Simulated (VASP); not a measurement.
# Ti3S in VASP: single point with PBE

Aim: the single point of Ti3S with PBE.

Everything below comes from runs of VASP 6.6.1. Logs are shortened: lines on timing, memory, paths and dates and some standing lists are left out, and cuts for length are marked.

### 1 The cell of the first run

The cell holds a slab with vacuum, 4 atoms: a = 2.908 Å, b = 2.908 Å, c = 19.306 Å, α = 90.00°, β = 90.00°, γ = 90.00°.

### 2 Single point, PBE

INCAR

```
PREC = Accurate
ENCUT = 400
EDIFF = 1E-6
ISMEAR = 0
SIGMA = 0.1
LREAL = False
LASPH = True
NELM = 120
ALGO = Normal
ISIF = 2
LWAVE = False
LCHARG = True
LDIPOL = True
IDIPOL = 3
DIPOL = 0.5 0.5 0.355
GGA = PE
LELF = True
LVHAR = True
LVACPOTAV = True
NBANDS = 29
GGA_COMPAT = False
NELMDL = -8
```

KPOINTS

```
regular mesh
0
Gamma
  9 9 1
```

POSCAR

```
Ti3S
1.0
    2.9075446938      0.0000000000      0.0000000000
    0.0000000000      2.9075446938      0.0000000000
    0.0000000000      0.0000000000     19.3059826608
Ti S
3 1
Direct
    0.5000000000      0.5000000000      0.2071896609
    0.0000000000      0.0000000000      0.3057583584
    0.5000000000      0.5000000000      0.4043297250
    0.5000000000      1.0000000000      0.5009554067
```

Potentials or basis: VASP PAW PBE potentials, release 64 (Ti_sv, S).

The run is started by

```bash
$ cat potpaw_PBE.64/Ti_sv/POTCAR potpaw_PBE.64/S/POTCAR > POTCAR
$ mpirun -np 1 vasp_std > vasp.out
```

OUTCAR:

```text
PREC = Accurate
   ENCUT = 400
   EDIFF = 1E-6
   ISMEAR = 0
   LREAL = False
   LASPH = True
   NELM = 120
   ISIF = 2
   GGA = PE
   NELMDL = -8

 ion  position               nearest neighbor table
   1  0.500  0.500  0.207-   2 2.80   2 2.80   2 2.80   2 2.80
   2  0.000  0.000  0.306-   1 2.80   1 2.80   1 2.80   1 2.80   3 2.80   3 2.80   3 2.80   3 2.80

   3  0.500  0.500  0.404-   4 2.37   4 2.37   2 2.80   2 2.80   2 2.80   2 2.80
   4  0.500  0.000  0.501-   3 2.37   3 2.37

  LATTYP: Found a simple tetragonal cell.
 ALAT       =     2.9075446938
 C/A-ratio  =     6.6399607552

  Lattice vectors:

 A1 = (   2.9075446938,   0.0000000000,   0.0000000000)
 A2 = (   0.0000000000,   2.9075446938,   0.0000000000)
 A3 = (   0.0000000000,   0.0000000000,  19.3059826608)

Analysis of symmetry for initial positions (statically):
=====================================================================
 Subroutine PRICEL returns:
 Original cell was already a primitive cell.

 Routine SETGRP: Setting up the symmetry group for a
 simple tetragonal supercell.

 Subroutine GETGRP returns: Found  4 space group operations
 (whereof  4 operations were pure point group operations)
 out of a pool of 16 trial point group operations.

The static configuration has the point symmetry C_2v.

Analysis of symmetry for dynamics (positions and initial velocities):
=====================================================================
 Subroutine PRICEL returns:
 Original cell was already a primitive cell.

 Routine SETGRP: Setting up the symmetry group for a
 simple tetragonal supercell.

 Subroutine GETGRP returns: Found  4 space group operations
 (whereof  4 operations were pure point group operations)
 out of a pool of 16 trial point group operations.

The dynamic configuration has the point symmetry C_2v.

 Subroutine INISYM returns: Found  4 space group operations
 (whereof  4 operations are pure point group operations),
 and found     1 'primitive' translations

----------------------------------------------------------------------------------------

                                     Primitive cell

  volume of cell :     163.2092

  direct lattice vectors                    reciprocal lattice vectors
     2.907544694  0.000000000  0.000000000     0.343932804  0.000000000  0.000000000
     0.000000000  2.907544694  0.000000000     0.000000000  0.343932804  0.000000000
     0.000000000  0.000000000 19.305982661     0.000000000  0.000000000  0.051797415

  length of vectors
     2.907544694  2.907544694 19.305982661     0.343932804  0.343932804  0.051797415

  position of ions in fractional coordinates (direct lattice)
     0.500000000  0.500000000  0.207189661
     0.000000000  0.000000000  0.305758358
     0.500000000  0.500000000  0.404329725
     0.500000000  0.000000000  0.500955407

  ion indices of the primitive-cell ions
   primitive index   ion index
                 1           1
                 2           2
                 3           3
                 4           4

----------------------------------------------------------------------------------------

 KPOINTS: regular mesh

Automatic generation of k-mesh.
 Grid dimensions read from file:
 generate k-points for:    9    9    1

 Generating k-lattice:

  Cartesian coordinates                     Fractional coordinates (reciprocal lattice)
     0.038214756  0.000000000  0.000000000     0.111111111  0.000000000  0.000000000
     0.000000000  0.038214756  0.000000000     0.000000000  0.111111111  0.000000000
     0.000000000  0.000000000  0.051797415     0.000000000  0.000000000  1.000000000

  Length of vectors
     0.038214756  0.038214756  0.051797415

  Shift w.r.t. Gamma in fractional coordinates (k-lattice)
     0.000000000  0.000000000  0.000000000

 Subroutine IBZKPT returns following result:
 ===========================================

 Found     25 irreducible k-points:

 Following reciprocal coordinates:
            Coordinates               Weight
  0.000000  0.000000  0.000000      1.000000
  0.111111  0.000000  0.000000      2.000000
  0.000000  0.111111  0.000000      2.000000
  0.222222  0.000000  0.000000      2.000000
  0.000000  0.222222  0.000000      2.000000
  0.333333  0.000000  0.000000      2.000000
[... 16 lines left out ...]
  0.444444  0.333333  0.000000      4.000000
 -0.333333  0.444444  0.000000      4.000000
   k-points           NKPTS =     25   k-points in BZ     NKDIM =     25   number of bands    NBANDS=     29
   number of dos      NEDOS =    301   number of ions     NIONS =      4
   total plane-waves  NPLWV =  50400
   dimension x,y,z NGX =    20 NGY =   20 NGZ =  126
   dimension x,y,z NGXF=    40 NGYF=   40 NGZF=  252
   ions per type =               3   1
   NGX,Y,Z   is equivalent  to a cutoff of  11.44, 11.44, 10.85 a.u.
   NGXF,Y,Z  is equivalent  to a cutoff of  22.87, 22.87, 21.70 a.u.
 SYSTEM =  unknown system
   PREC   = accura    normal or accurate (medium, high low for compatibility)
   ISTART =      0    job   : 0-new  1-cont  2-samecut
   ICHARG =      2    charge: 1-file 2-atom 10-const
   ISPIN  =      1    spin polarized calculation?
   LNONCOLLINEAR =      F non collinear calculations
   LSORBIT =      F    spin-orbit coupling
   LASPH  =      T    aspherical Exc in radial PAW
   ENCUT  =  400.0 eV  29.40 Ry    5.42 a.u.   4.74  4.74 31.48*2*pi/ulx,y,z
   NELM   =    120;   NELMIN=  2; NELMDL= -8     # of ELM steps
   EDIFF  = 0.1E-05   stopping-criterion for ELM
   LREAL  =      F    real-space projection
   EDIFFG = 0.1E-04   stopping-criterion for IOM
   NSW    =      0    number of steps for IOM
   IBRION =     -1    ionic relax: 0-MD 1-quasi-New 2-CG
   NFREE  =      0    steps in history (QN), initial steepest desc. (CG)
   ISIF   =      2    stress and relaxation
   ISYM   =      2    0-nonsym 1-usesym 2-fastsym
   POTIM  = 0.5000    time-step for ionic-motion
   TEBEG  =    0.0;   TEEND  =   0.0 temperature during run
   PSTRESS=    0.0 pullay stress
   NELECT =      42.0000    total number of electrons
   NUPDOWN=      -1.0000    fix difference up-down
   EMIN   =  10.00;   EMAX   =-10.00  energy-range for DOS
   EFERMI =   0.00;   METHOD = LEGACY
   ISMEAR =     0;   SIGMA  =   0.10  broadening in eV -4-tet -1-fermi 0-gaus
   EFERMI_NEDOS =   21; number of points for ismear=-14 and -15
   IALGO  =     38    algorithm
   IMIX   =      4    mixing-type and parameters
     AMIX     =   0.40;   BMIX     =  1.00
     AMIX_MAG =   1.60;   BMIX_MAG =  1.00
  volume/ion in A,a.u.               =      40.80       275.35
  Fermi-wavevector in a.u.,A,eV,Ry     =   1.041301  1.967774 14.752908  1.084308
  Thomas-Fermi vector in A             =   2.175916
   LORBIT       =      0    0 simple, 1 ext, 2 COOP (PROOUT), +10 PAW based schemes
   GGA     = PE    functional components
   LHFCALC =     F    Hartree Fock is set to
   AEXX    =    0.0000 exact exchange contribution
   IVDW    =     0    specifies the selected vdW correction
   LEPSILON=     F    determine dielectric tensor
   LRPA    =     F    only Hartree local field effects (RPA)
 non-spin polarized calculation
 Gauss-broadening in eV      SIGMA  =   0.10
  energy-cutoff  :      400.00
  volume of cell :      163.21
 maximum number of plane-waves:      2987
   NGX =  9   NGY =  9   NGZ = 63

 dipolmoment           0.000000      0.000000     -0.160184 electrons x Angstroem

 number of electron      42.0000019 magnetization

 dipolmoment           0.000000      0.000000      0.100737 electrons x Angstroem

 Free energy of the ion-electron system (eV)
  ---------------------------------------------------
  ext. energy  EPLUGINS =         0.00000000
  ---------------------------------------------------
  free energy    TOTEN  =       -27.03509506 eV

  energy without entropy =      -26.99401625  energy(sigma->0) =      -27.01455565

 E-fermi :   0.5312     XC(G=0):  -5.5510

 val. band max:        0.5309608721   @ k =  -0.1111   0.4444   0.0000
 cond. band min:       0.5349631421   @ k =   0.3333   0.0000   0.0000
 fundamental gap:      0.0040022699
 Fermi energy:         0.5311563667

 k-point     1 :       0.0000    0.0000    0.0000
  band No.  band energies     occupation
      1     -56.2715      2.00000
      2     -55.9972      2.00000
      3     -55.7489      2.00000
      4     -32.6974      2.00000
      5     -32.3233      2.00000
      6     -32.3202      2.00000
[... 21 lines left out ...]
     28       3.0786      0.00000
     29       3.1173      0.00000

 k-point     2 :       0.1111    0.0000    0.0000
  band No.  band energies     occupation
      1     -56.2658      2.00000
      2     -55.9906      2.00000
      3     -55.7465      2.00000
      4     -32.6913      2.00000
      5     -32.3746      2.00000
      6     -32.3145      2.00000
[... 21 lines left out ...]
     28       2.9748      0.00000
     29       3.1251      0.00000

 k-point     3 :       0.0000    0.1111    0.0000
  band No.  band energies     occupation
      1     -56.2658      2.00000
      2     -55.9904      2.00000
      3     -55.7465      2.00000
      4     -32.6909      2.00000
      5     -32.3882      2.00000
      6     -32.2985      2.00000
[... 21 lines left out ...]
     28       3.0754      0.00000
     29       3.2029      0.00000

 k-point     4 :       0.2222    0.0000    0.0000
  band No.  band energies     occupation
      1     -56.2513      2.00000
      2     -55.9736      2.00000
      3     -55.7408      2.00000
      4     -32.6811      2.00000
      5     -32.4870      2.00000
      6     -32.3550      2.00000
[... 597 lines left out ...]
     28       3.2544      0.00000
     29       3.6771      0.00000

 k-point    23 :       0.4444    0.3333    0.0000
  band No.  band energies     occupation
      1     -56.1940      2.00000
      2     -55.9088      2.00000
      3     -55.7015      2.00000
      4     -32.6348      2.00000
      5     -32.6179      2.00000
      6     -32.5518      2.00000
[... 21 lines left out ...]
     28       3.5255      0.00000
     29       3.6910      0.00000

 k-point    24 :      -0.3333    0.4444    0.0000
  band No.  band energies     occupation
      1     -56.1940      2.00000
      2     -55.9085      2.00000
      3     -55.7015      2.00000
      4     -32.6564      2.00000
      5     -32.6131      2.00000
      6     -32.5362      2.00000
[... 21 lines left out ...]
     28       3.6061      0.00000
     29       3.9038      0.00000

 [... further k-points ...]
[... 5 lines left out ...]
  --------------------------------------------------------------------------------------
  -------------------------------------------------------------------------------------
  Total       -0.6556486      2.6415092      1.4569849      0.0000000      0.0000000      0.0000000
  in kB       -6.4363108     25.9309248     14.3027948      0.0000000      0.0000000      0.0000000
  external PRESSURE =      11.2658029 kB  Pullay stress =       0.0000000 kB

 VOLUME and BASIS-vectors are now :
 -----------------------------------------------------------------------------
  energy-cutoff  :      400.00
  volume of cell :      163.21
      direct lattice vectors                 reciprocal lattice vectors
     2.907544694  0.000000000  0.000000000     0.343932804  0.000000000  0.000000000
     0.000000000  2.907544694  0.000000000     0.000000000  0.343932804  0.000000000
     0.000000000  0.000000000 19.305982661     0.000000000  0.000000000  0.051797415

 POSITION                                       TOTAL-FORCE (eV/Angst)
 -----------------------------------------------------------------------------------
      1.45377      1.45377      4.00000         0.000000      0.000000      0.088892
      0.00000      0.00000      5.90297         0.000000      0.000000     -1.102070
      1.45377      1.45377      7.80598         0.000000      0.000000      1.011815
      1.45377      0.00000      9.67144         0.000000      0.000000      0.001363
 -----------------------------------------------------------------------------------
    total drift:                               -0.000000      0.000000      0.000282

  FREE ENERGIE OF THE ION-ELECTRON SYSTEM (eV)
  ---------------------------------------------------
  free  energy   TOTEN  =       -27.0350950562 eV

  energy  without entropy=      -26.9940162490  energy(sigma->0) =      -27.01455565

 vacuum level on the upper side and lower side of the slab         6.382         4.224
```

Run time: 3.2 min. Hardware: 1 thread of Intel Xeon 8481C, shared host; peak memory 0.25 GiB.

What came out:

| Quantity | Value |
| --- | --- |
| Free energy | -27.0351 eV |
| Largest force | 1.102 eV/Å |
| Band gap on the k mesh | zero (bands 21 and 22 overlap by 0.69 eV) |

Forces in eV/Å, atoms in the order of the input:
```
Ti   0.000  0.000  0.089
Ti   0.000  0.000 -1.102
Ti   0.000  0.000  1.012
S    0.000  0.000  0.001
```
